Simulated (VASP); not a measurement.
Wanted: the native input for a VASP 6.6.1 run.

- Task: single point
- Functional: r2SCAN
- Potentials or basis: VASP PAW PBE potentials, release 64 (Yb, Os)
- Cutoff: 520 eV
- k mesh: 10 × 10 × 10
- Occupations: gaussian, width 0.05 eV
- Spin: no spin polarisation
- Dipole correction: no
- Further INCAR settings: ALGO = Normal; EDIFF = 1e-06; NBANDS = 23

The system is YbOs.

```
CELL_PARAMETERS angstrom
3.34980 0.00000 0.00000
0.00000 3.34980 0.00000
0.00000 0.00000 3.34980
ATOMIC_POSITIONS crystal
Yb 0.00000 0.00000 0.00000
Os 0.50000 0.50000 0.50000
```

This cell differs from its parent crystal: volume scaled by 1.020.

These files were run (other wordings do the same):

POSCAR

```
YbOs
1.0
    3.3498024728      0.0000000000      0.0000000000
    0.0000000000      3.3498024728      0.0000000000
    0.0000000000      0.0000000000      3.3498024728
Yb Os
1 1
Direct
    0.0000000000      0.0000000000      0.0000000000
    0.5000000000      0.5000000000      0.5000000000
```

INCAR.step1

```
SYSTEM = YbOs
ALGO = Normal
EDIFF = 1E-4
ENCUT = 520
GGA = PE
ISMEAR = 0
LASPH = .True.
LCHARG = .False.
LREAL = .False.
LWAVE = .True.
NBANDS = 23
NELM = 80
PREC = Accurate
SIGMA = 0.05
```

INCAR.step2

```
SYSTEM = YbOs
ALGO = Normal
EDIFF = 1E-6
ENCUT = 520
ISIF = 2
ISMEAR = 0
ISTART = 1
LASPH = .True.
LCHARG = .False.
LMIXTAU = .True.
LREAL = .False.
LWAVE = .False.
METAGGA = R2SCAN
NBANDS = 23
NELM = 80
PREC = Accurate
SIGMA = 0.05
```

KPOINTS

```
k-points
0
Gamma
  10 10 10
  0 0 0
```

Potentials or basis: VASP PAW PBE potentials, release 64 (Yb, Os).

Run with:

```sh
$ cat potpaw_PBE.64/Yb/POTCAR potpaw_PBE.64/Os/POTCAR > POTCAR
$ cp INCAR.step1 INCAR
$ mpirun -np 1 vasp_std > vasp.out
$ cp INCAR.step2 INCAR
$ mpirun -np 1 vasp_std > vasp.out
```

Results of the run:

```json
{
 "Pressure": "-3.8 GPa",
 "Band gap on the k mesh": "zero (band 16 reaches 5.55 eV, above the bottom of band 17 at 3.72 eV)"
}
```

Caveat: the PAW data sets were made with another functional, which shifts forces and pressure a little; spin-orbit coupling is left out, which moves the levels of the heavy elements; without U or exact exchange the f levels are misplaced, which can close gaps and shift moments and volumes.

It took 3.4 min on 1 thread of Intel(R) Xeon(R) Platinum 8488C (Sapphire Rapids), with other jobs on the host, peak memory 0.22 GiB.
